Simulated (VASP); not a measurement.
# Rh (P6/mmm) in VASP: notebook

The runs below take Rh through relaxation of shape and atoms at fixed volume, relaxation of cell and atoms, with PBE.

Everything below comes from runs of VASP 6.6.1. Logs are shortened: lines on timing, memory, paths and dates and some standing lists are left out, and cuts for length are marked.

## Step 1: The cell of the first run

It takes space group P6/mmm (No. 191, hexagonal). The conventional cell has a = 2.566 Å, b = 2.566 Å, c = 2.476 Å, α = 90.00°, β = 90.00°, γ = 120.00°. Rh (site symmetry 6/mmm) has 8 Rh at 2.48 to 2.57 Å within 3.3 Å.

This isn't the form of Rh at room conditions, which is fcc.

## Step 2: Relaxation of shape and atoms at fixed volume, PBE

The input, INCAR:

```
PREC = Accurate
ENCUT = 500
EDIFF = 1E-7
ISMEAR = -1
SIGMA = 0.1
LREAL = False
LASPH = True
NELM = 120
ALGO = Normal
ISIF = 4
LWAVE = False
LCHARG = False
GGA = PE
IBRION = 2
NSW = 50
EDIFFG = -0.005
GGA_COMPAT = False
NELMIN = 4
```

The input, KPOINTS:

```
Automatic mesh
0
Gamma
  17 17 15
```

The input, POSCAR:

```
Rh
1.0
    2.5664364741      0.0000000000      0.0000000000
   -1.2832182370      2.2225991838      0.0000000000
    0.0000000000      0.0000000000      2.4759731400
Rh
1
Direct
    0.0000000000      0.0000000000      0.0000000000
```

Potentials or basis: VASP PAW PBE potentials, release 64 (Rh_pv).

Run with:

```
cat potpaw_PBE.64/Rh_pv/POTCAR > POTCAR
mpirun -np 1 vasp_std > vasp.out
```

OUTCAR:

```text
PREC = Accurate
   ENCUT = 500
   EDIFF = 1E-7
   ISMEAR = -1
   LREAL = False
   LASPH = True
   NELM = 120
   ISIF = 4
   GGA = PE
   IBRION = 2
   NSW = 50
   EDIFFG = -0.005
   NELMIN = 4

 ion  position               nearest neighbor table
   1  0.000  0.000  0.000-

  LATTYP: Found a hexagonal cell.
 ALAT       =     2.5664364741
 C/A-ratio  =     0.9647513839

  Lattice vectors:

 A1 = (   2.5664364741,   0.0000000000,   0.0000000000)
 A2 = (  -1.2832182370,   2.2225991838,   0.0000000000)
 A3 = (   0.0000000000,   0.0000000000,   2.4759731400)

Analysis of symmetry for initial positions (statically):
=====================================================================
 Subroutine PRICEL returns:
 Original cell was already a primitive cell.

 Routine SETGRP: Setting up the symmetry group for a
 hexagonal supercell.

 Subroutine GETGRP returns: Found 24 space group operations
 (whereof 24 operations were pure point group operations)
 out of a pool of 24 trial point group operations.

The static configuration has the point symmetry D_6h.

Analysis of symmetry for dynamics (positions and initial velocities):
=====================================================================
 Subroutine PRICEL returns:
 Original cell was already a primitive cell.

 Routine SETGRP: Setting up the symmetry group for a
 hexagonal supercell.

 Subroutine GETGRP returns: Found 24 space group operations
 (whereof 24 operations were pure point group operations)
 out of a pool of 24 trial point group operations.

The dynamic configuration has the point symmetry D_6h.

 Subroutine INISYM returns: Found 24 space group operations
 (whereof 24 operations are pure point group operations),
 and found     1 'primitive' translations

----------------------------------------------------------------------------------------

                                     Primitive cell

  volume of cell :      14.1233

  direct lattice vectors                    reciprocal lattice vectors
     2.566436474  0.000000000  0.000000000     0.389645335  0.224961839  0.000000000
    -1.283218237  2.222599184  0.000000000     0.000000000  0.449923678  0.000000000
     0.000000000  0.000000000  2.475973140     0.000000000  0.000000000  0.403881603

  length of vectors
     2.566436474  2.566436474  2.475973140     0.449923678  0.449923678  0.403881603

  position of ions in fractional coordinates (direct lattice)
     0.000000000  0.000000000  0.000000000

  ion indices of the primitive-cell ions
   primitive index   ion index
                 1           1

----------------------------------------------------------------------------------------

 KPOINTS: Automatic mesh

Automatic generation of k-mesh.
 Grid dimensions read from file:
 generate k-points for:   17   17   15

 Generating k-lattice:

  Cartesian coordinates                     Fractional coordinates (reciprocal lattice)
     0.022920314  0.013233049  0.000000000     0.058823529 -0.000000000  0.000000000
     0.000000000  0.026466099  0.000000000     0.000000000  0.058823529  0.000000000
     0.000000000  0.000000000  0.026925440     0.000000000  0.000000000  0.066666667

  Length of vectors
     0.026466099  0.026466099  0.026925440

  Shift w.r.t. Gamma in fractional coordinates (k-lattice)
     0.000000000  0.000000000  0.000000000

 Subroutine IBZKPT returns following result:
 ===========================================

 Found    264 irreducible k-points:

 Following reciprocal coordinates:
            Coordinates               Weight
  0.000000  0.000000  0.000000      1.000000
  0.058824 -0.000000  0.000000      6.000000
  0.117647 -0.000000  0.000000      6.000000
  0.176471 -0.000000  0.000000      6.000000
  0.235294 -0.000000  0.000000      6.000000
  0.294118  0.000000  0.000000      6.000000
[... 16 lines left out ...]
  0.411765  0.117647  0.000000     12.000000
  0.176471  0.176471  0.000000      6.000000
 [... further k-points ...]
   k-points           NKPTS =    264   k-points in BZ     NKDIM =    264   number of bands    NBANDS=     11
   number of dos      NEDOS =    301   number of ions     NIONS =      1
   total plane-waves  NPLWV =   7200
   dimension x,y,z NGX =    20 NGY =   20 NGZ =   18
   dimension x,y,z NGXF=    40 NGYF=   40 NGZF=   36
   ions per type =               1
   NGX,Y,Z   is equivalent  to a cutoff of  12.96, 12.96, 12.09 a.u.
   NGXF,Y,Z  is equivalent  to a cutoff of  25.91, 25.91, 24.17 a.u.
 SYSTEM =  unknown system
   PREC   = accura    normal or accurate (medium, high low for compatibility)
   ISTART =      0    job   : 0-new  1-cont  2-samecut
   ICHARG =      2    charge: 1-file 2-atom 10-const
   ISPIN  =      1    spin polarized calculation?
   LNONCOLLINEAR =      F non collinear calculations
   LSORBIT =      F    spin-orbit coupling
   LASPH  =      T    aspherical Exc in radial PAW
   ENCUT  =  500.0 eV  36.75 Ry    6.06 a.u.   4.68  4.68  4.51*2*pi/ulx,y,z
   NELM   =    120;   NELMIN=  4; NELMDL= -5     # of ELM steps
   EDIFF  = 0.1E-06   stopping-criterion for ELM
   LREAL  =      F    real-space projection
   EDIFFG = -.5E-02   stopping-criterion for IOM
   NSW    =     50    number of steps for IOM
   IBRION =      2    ionic relax: 0-MD 1-quasi-New 2-CG
   NFREE  =      1    steps in history (QN), initial steepest desc. (CG)
   ISIF   =      4    stress and relaxation
   ISYM   =      2    0-nonsym 1-usesym 2-fastsym
   POTIM  = 0.5000    time-step for ionic-motion
   TEBEG  =    0.0;   TEEND  =   0.0 temperature during run
   PSTRESS=    0.0 pullay stress
   NELECT =      15.0000    total number of electrons
   NUPDOWN=      -1.0000    fix difference up-down
   EMIN   =  10.00;   EMAX   =-10.00  energy-range for DOS
   EFERMI =   0.00;   METHOD = LEGACY
   ISMEAR =    -1;   SIGMA  =   0.10  broadening in eV -4-tet -1-fermi 0-gaus
   EFERMI_NEDOS =   21; number of points for ismear=-14 and -15
   IALGO  =     38    algorithm
   IMIX   =      4    mixing-type and parameters
     AMIX     =   0.40;   BMIX     =  1.00
     AMIX_MAG =   1.60;   BMIX_MAG =  1.00
  volume/ion in A,a.u.               =      14.12        95.31
  Fermi-wavevector in a.u.,A,eV,Ry     =   1.670293  3.156397 37.958614  2.789879
  Thomas-Fermi vector in A             =   2.755816
   LORBIT       =      0    0 simple, 1 ext, 2 COOP (PROOUT), +10 PAW based schemes
   GGA     = PE    functional components
   LHFCALC =     F    Hartree Fock is set to
   AEXX    =    0.0000 exact exchange contribution
   IVDW    =     0    specifies the selected vdW correction
   LEPSILON=     F    determine dielectric tensor
   LRPA    =     F    only Hartree local field effects (RPA)
 conjugate gradient relaxation of ions
 non-spin polarized calculation
  energy-cutoff  :      500.00
  volume of cell :       14.12
 maximum number of plane-waves:       381
 NGX is ok and might be reduce to    20

--------------------------------------- Ionic step        1  -------------------------------------------

 number of electron      14.9999999 magnetization

 Free energy of the ion-electron system (eV)
  ---------------------------------------------------
  ext. energy  EPLUGINS =         0.00000000
  ---------------------------------------------------
  free energy    TOTEN  =        -6.71563344 eV

  energy without entropy =       -6.66614227  energy(sigma->0) =       -6.69088785

------------------------ aborting loop because EDIFF is reached ----------------------------------------

  FORCE on cell =-STRESS in cart. coord.  units (eV):
  Direction    XX          YY          ZZ          XY          YZ          ZX
  --------------------------------------------------------------------------------------
  -------------------------------------------------------------------------------------
  Total        1.9908677      1.9908677      1.7343869      0.0000000     -0.0000000      0.0000000
  in kB      225.8475559    225.8475559    196.7519119      0.0000000     -0.0000000      0.0000000
  external PRESSURE =     216.1490079 kB  Pullay stress =       0.0000000 kB

 VOLUME and BASIS-vectors are now :
 -----------------------------------------------------------------------------
  energy-cutoff  :      500.00
  volume of cell :       14.12
      direct lattice vectors                 reciprocal lattice vectors
     2.566436474  0.000000000  0.000000000     0.389645335  0.224961839  0.000000000
    -1.283218237  2.222599184  0.000000000     0.000000000  0.449923678  0.000000000
     0.000000000  0.000000000  2.475973140     0.000000000  0.000000000  0.403881603
[... 36 lines left out ...]
 POSITION                                       TOTAL-FORCE (eV/Angst)
 -----------------------------------------------------------------------------------
      0.00000      0.00000      0.00000        -0.000000     -0.000000      0.000000
 -----------------------------------------------------------------------------------
    total drift:                               -0.000000      0.000000      0.000000

  FREE ENERGIE OF THE ION-ELECTRON SYSTEM (eV)
  ---------------------------------------------------
  free  energy   TOTEN  =        -6.7153031562 eV

  energy  without entropy=       -6.6658510461  energy(sigma->0) =       -6.69057710

--------------------------------------- Ionic step        3  -------------------------------------------

 number of electron      14.9999999 magnetization

 Free energy of the ion-electron system (eV)
  ---------------------------------------------------
  ext. energy  EPLUGINS =         0.00000000
  ---------------------------------------------------
  free energy    TOTEN  =        -6.71609316 eV

  energy without entropy =       -6.66663504  energy(sigma->0) =       -6.69136410

 E-fermi :  11.4040     XC(G=0): -13.7623

 val. band max:       11.4007137616   @ k =   0.3529   0.1176   0.2667
 cond. band min:      11.4043850639   @ k =   0.3529  -0.0000   0.1333
 fundamental gap:      0.0036713023
 Fermi energy:        11.4040411493

 k-point     1 :       0.0000    0.0000    0.0000
  band No.  band energies     occupation
      1     -34.7534      2.00000
      2     -34.7534      2.00000
      3     -34.7054      2.00000
      4       3.7796      2.00000
      5       5.6135      2.00000
      6       8.5087      2.00000
      7       8.5087      2.00000
      8      12.3934      0.00010
      9      12.3934      0.00010
     10      27.9039      0.00000
     11      28.4373      0.00000

 k-point     2 :       0.0588   -0.0000    0.0000
  band No.  band energies     occupation
      1     -34.7845      2.00000
      2     -34.7606      2.00000
      3     -34.7020      2.00000
      4       3.9201      2.00000
      5       5.6654      2.00000
      6       8.4137      2.00000
      7       8.6196      2.00000
      8      12.2857      0.00030
      9      12.3745      0.00012
     10      28.1081      0.00000
     11      28.6895      0.00000
[... 295 lines left out ...]
 k-point    24 :       0.1765    0.1765    0.0000
  band No.  band energies     occupation
      1     -35.3095      2.00000
      2     -34.9512      2.00000
      3     -34.6377      2.00000
      4       6.1888      2.00000
      5       7.0813      2.00000
      6       7.1048      2.00000
      7      10.7193      1.99788
      8      11.7938      0.03976
      9      11.8488      0.02314
     10      25.8589      0.00000
     11      26.0997      0.00000

 [... further k-points ...]

------------------------ aborting loop because EDIFF is reached ----------------------------------------

  FORCE on cell =-STRESS in cart. coord.  units (eV):
  Direction    XX          YY          ZZ          XY          YZ          ZX
  --------------------------------------------------------------------------------------
  -------------------------------------------------------------------------------------
  Total        1.8954616      1.8954616      1.8954597      0.0000000      0.0000000      0.0000000
  in kB      215.0245089    215.0245089    215.0242971      0.0000000      0.0000000      0.0000000
  external PRESSURE =     215.0244383 kB  Pullay stress =       0.0000000 kB

 VOLUME and BASIS-vectors are now :
 -----------------------------------------------------------------------------
  energy-cutoff  :      500.00
  volume of cell :       14.12
      direct lattice vectors                 reciprocal lattice vectors
     2.571033732  0.000000000  0.000000000     0.388948611  0.224559586  0.000000000
    -1.285516866  2.226580526 -0.000000000    -0.000000000  0.449119171  0.000000000
     0.000000000 -0.000000000  2.467126496    -0.000000000  0.000000000  0.405329845

 POSITION                                       TOTAL-FORCE (eV/Angst)
 -----------------------------------------------------------------------------------
      0.00000      0.00000      0.00000         0.000000      0.000000      0.000000
 -----------------------------------------------------------------------------------
    total drift:                               -0.000000      0.000000     -0.000000

  FREE ENERGIE OF THE ION-ELECTRON SYSTEM (eV)
  ---------------------------------------------------
  free  energy   TOTEN  =        -6.7160931571 eV

  energy  without entropy=       -6.6666350404  energy(sigma->0) =       -6.69136410

 reached required accuracy - stopping structural energy minimisation
```

Wall time 1.8 min (1 thread of Intel Xeon 8481C, shared host); peak memory 0.16 GiB.

What came out:

- Free energy: -6.7161 eV
- Energy gained by relaxing: 0.5 meV/atom
- Ionic steps: 3
- Pressure after relaxing: 21.5 GPa
- Band gap on the k mesh: zero (an odd number of electrons rules out a gap without spin polarisation)

Step by step:
| step | energy change (eV) | largest force (eV/Å) | pressure (GPa) | volume (Å³) |
| --- | --- | --- | --- | --- |
| 1 | 0.0000 | 0.0000 | 21.61 | 14.12 |
| 2 | 0.0003 | 0.0000 | 21.40 | 14.12 |
| 3 | -0.0005 | 0.0000 | 21.50 | 14.12 |

Final structure:
```
CELL_PARAMETERS angstrom
2.57103 0.00000 0.00000
-1.28552 2.22658 0.00000
0.00000 0.00000 2.46713
ATOMIC_POSITIONS crystal
Rh 0.00000 0.00000 0.00000
```

## Step 3: Relaxation of cell and atoms, PBE

This run uses another cell than the first one, of 14.61 Å³/atom.

The input, INCAR:

```
PREC = Accurate ; ENCUT = 500
EDIFF = 1E-7 ; ISMEAR = -1
SIGMA = 0.1 ; LREAL = F
LASPH = T ; NELM = 120
ALGO = Normal ; ISIF = 3
LWAVE = F ; LCHARG = F
GGA = PE ; IBRION = 2
NSW = 60 ; EDIFFG = -0.005
GGA_COMPAT = F ; NELMIN = 4
```

The input, KPOINTS:

```
regular mesh
0
Gamma
  17 17 15
```

The input, POSCAR:

```
Rh
1.0
    2.6182858544      0.0000000000      0.0000000000
   -1.3091429272      2.2675020643      0.0000000000
    0.0000000000      0.0000000000      2.4611887032
Rh
1
Direct
    0.0000000000      0.0000000000      0.0000000000
```

Potentials or basis: VASP PAW PBE potentials, release 64 (Rh_pv).

Run with:

```
cat potpaw_PBE.64/Rh_pv/POTCAR > POTCAR
mpirun -np 1 vasp_std > vasp.out
```

It took 2.5 min on 1 thread of Intel Xeon (Emerald Rapids), shared host; peak memory 0.17 GiB.

It converged, with:

```yaml
Free_energy: -6.7922 eV
Relaxed_volume: 15.36 Å³/atom
Relaxed_cell: a = 2.639 Å, b = 2.639 Å, c = 2.546 Å, α = 90.00°, β = 90.00°, γ = 120.00°
Space_group_after_relaxing_to_0.1_Å: P6/mmm (No. 191)
Energy_gained_by_relaxing: 33.0 meV/atom
Ionic_steps: 9
Pressure_after_relaxing: 0.0 GPa
Band_gap_on_the_k_mesh: zero (an odd number of electrons rules out a gap without spin polarisation)
```

The path:
```tsv
step	energy change (eV)	largest force (eV/Å)	pressure (GPa)	volume (Å³)
1	0.0000	0.0000	11.57	14.61
2	0.0553	0.0000	-15.76	16.95
3	-0.0316	0.0000	-1.08	15.43
4	-0.0317	0.0000	-0.83	15.41
5	-0.0317	0.0000	-0.62	15.39
6	-0.0324	0.0000	0.84	15.30
7	-0.0329	0.0000	0.26	15.34
8	-0.0329	0.0000	-0.27	15.38
9	-0.0330	0.0000	0.00	15.36
```

Final structure:
```
Rh
1.0
     2.63916    0.00000    0.00000
    -1.31958    2.28558    0.00000
     0.00000    0.00000    2.54566
Rh
1
Direct
  0.00000 0.00000 0.00000
```

Levels at points of the mesh, in eV from the Fermi level:
| k point | band 5 | band 6 | band 7 | band 8 | band 9 | band 10 | band 11 |
| --- | --- | --- | --- | --- | --- | --- | --- |
| (0.00, 0.00, 0.00) | -5.11 | -2.55 | -2.55 | 0.85 | 0.85 | 16.29 | 16.52 |

## Step 4: Relaxation of shape and atoms at fixed volume, PBE

This run uses another cell than the first one, of 10.44 Å³/atom.

The input, INCAR:

```
PREC = Accurate ; ENCUT = 500
EDIFF = 1E-7 ; ISMEAR = -1
SIGMA = 0.1 ; LREAL = False
LASPH = True ; NELM = 120
ALGO = Normal ; ISIF = 4
LWAVE = False ; LCHARG = False
GGA = PE ; IBRION = 2
NSW = 50 ; EDIFFG = -0.005
GGA_COMPAT = False ; NELMIN = 4
```

KPOINTS is that of step 3.

The input, POSCAR:

```
Rh
1.0
    2.3204428710      0.0000000000      0.0000000000
   -1.1602214355      2.0095624743      0.0000000000
    0.0000000000      0.0000000000      2.2386504710
Rh
1
Direct
    0.0000000000      0.0000000000      0.0000000000
```

Run with:

```
cat potpaw_PBE.64/Rh_pv/POTCAR > POTCAR
mpirun -np 1 vasp_std > vasp.out
```

Wall time 57 s (1 thread of Intel Xeon 8481C, shared host); peak memory 0.14 GiB.

It converged, with:

```
Free energy               : -4.5801 eV
Energy gained by relaxing : 9.6 meV/atom
Ionic steps               : 4
Pressure after relaxing   : 210.3 GPa
Band gap on the k mesh    : zero (an odd number of electrons rules out a gap without spin polarisation)
```

The path:
| step | energy change (eV) | largest force (eV/Å) | pressure (GPa) | volume (Å³) |
| --- | --- | --- | --- | --- |
| 1 | 0.0000 | 0.0000 | 210.97 | 10.44 |
| 2 | 0.2005 | 0.0000 | 217.00 | 10.44 |
| 3 | -0.0096 | 0.0000 | 210.30 | 10.44 |
| 4 | -0.0096 | 0.0000 | 210.28 | 10.44 |

Final structure:
```cif
data_structure
_symmetry_space_group_name_H-M 'P 1'
_symmetry_Int_Tables_number 1
_cell_length_a 2.3327
_cell_length_b 2.3327
_cell_length_c 2.2152
_cell_angle_alpha 90.000
_cell_angle_beta 90.000
_cell_angle_gamma 120.000
_cell_volume 10.44
loop_
_atom_site_label
_atom_site_type_symbol
_atom_site_fract_x
_atom_site_fract_y
_atom_site_fract_z
_atom_site_occupancy
Rh1 Rh 0.00000 0.00000 0.00000 1
```

Levels at points of the mesh, in eV from the Fermi level:
```
           k point  band 6  band 7  band 8  band 9  band 10  band 11
(0.00, 0.00, 0.00)   -4.61   -4.61    1.67    1.67    15.83    19.55
```

## Step 5: The runs side by side

| task | cell | gap on the mesh (eV) | pressure (GPa) |
| --- | --- | --- | --- |
| relaxation of shape and atoms at fixed volume | relaxed from a = 2.566, b = 2.566, c = 2.476 Å, angles 90.0, 90.0, 120.0°, 1 atom | none | 21.5 |
| relaxation of cell and atoms | relaxed from a = 2.618, b = 2.618, c = 2.461 Å, angles 90.0, 90.0, 120.0°, 1 atom | none | 0.0 |
| relaxation of shape and atoms at fixed volume | relaxed from a = 2.320, b = 2.320, c = 2.239 Å, angles 90.0, 90.0, 120.0°, 1 atom | none | 210.3 |

Alike in all rows: level PBE; potentials or basis VASP PAW PBE potentials, release 64 (Rh_pv); no spin polarisation; k mesh 17 × 17 × 15; cutoff (eV) 500; smearing fermi-dirac 0.1 eV.

Total energies depend on the potentials used, so only differences within one code and one set of settings carry meaning.
